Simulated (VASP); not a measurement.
Set up this calculation in VASP 6.6.1, as the native input.

```
Task                   : single point
Functional             : PBE
Potentials or basis    : VASP PAW PBE potentials, release 64 (Na_pv)
Cutoff                 : 400 eV
k mesh                 : 4 × 4 × 4
Occupations            : gaussian, width 0.1 eV
Spin                   : no spin polarisation
Dipole correction      : no
Further INCAR settings : ALGO = Normal; EDIFF = 1e-06; NBANDS = 10
```

The structure of Na lies in POSCAR:

```
Na
1.0
    0.0000000000      6.2574050000      6.2574050000
    6.2574050000      0.0000000000      6.2574050000
    6.2574050000      6.2574050000      0.0000000000
Na
1
Direct
    0.5000000000      0.5000000000      0.5000000000
```

The input as run:

INCAR

```
SYSTEM = Na
PREC = Accurate
ENCUT = 400
EDIFF = 1E-6
ISMEAR = 0
SIGMA = 0.1
LREAL = .False.
LASPH = .True.
NELM = 120
ALGO = Normal
ISIF = 2
LWAVE = .False.
LCHARG = .False.
GGA = PE
NBANDS = 10
GGA_COMPAT = .False.
```

KPOINTS

```
regular mesh
0
Gamma
  4 4 4
  0 0 0
```

Potentials or basis: VASP PAW PBE potentials, release 64 (Na_pv).

The run is started by

```bash
$ cat potpaw_PBE.64/Na_pv/POTCAR > POTCAR
$ mpirun -np 1 vasp_std > vasp.out
```

Results of the run:

* Pressure: 0.0 GPa
* Band gap on the k mesh: zero (an odd number of electrons rules out a gap without spin polarisation)

Run time: 21 s on 1 thread of Intel(R) Xeon(R) Platinum 8488C (Sapphire Rapids), on a shared host, peak memory 0.45 GiB.
